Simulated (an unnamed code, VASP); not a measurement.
**TiC: VASP beside the unnamed code**

```
Ti C
1.0
     0.00000    2.32895    2.16646
     2.00398    0.00000    2.16646
     2.00398    2.32895    0.00000
Ti C
1 1
Direct
  0.00000 0.00000 0.00000
  0.50000 0.50000 0.50000
```

Change from the starting cell: strain -0.0750 x Voigt [1, -1, 0, 0, 0, 0], atoms carried along.

Alike in both runs: task single point; functional PBE; k mesh 24 × 24 × 24; occupations gaussian, width 0.15 eV; no spin polarisation.

```csv
,VASP,unnamed code
version,VASP 6.6.1,unnamed code
potentials or method,"VASP PAW PBE potentials, release 64 (Ti_sv, C)","scalar-relativistic, plane waves, PAW"
plane-wave cutoff (eV),520,420
valence electrons in the cell,16,16
```

|  | VASP | unnamed code | unnamed code less VASP |
| --- | --- | --- | --- |
| gap on the k mesh at the Fermi level (eV) | none | none | - |
| pressure (GPa) | 9.8 | 9.6 | -0.16 |
| traceless stress, the component that is largest in VASP (GPa) | 36.71 | 36.58 | -0.139 |

A gap of «none» marks a metal or a gap that the smearing closes.

Cost of the runs:

|  | VASP | unnamed code |
| --- | --- | --- |
| wall time | not given | 14 s |
| run on | 1 core | 1 thread |
| processor | Intel Xeon 8259CL | Intel Xeon 6975P-C (Granite Rapids) |
| launch command | `mpirun -np 1 vasp_std > vasp.out` | `dft run input.yaml --threads 1 --pin off --max-ram 2560MiB --backend cpu --events-out ev --progress --plain --runs-dir out` |

Each time is that of a single run on a shared host, so it is rough. A run may also have computed things that aren't shown. The unnamed code was a development build.
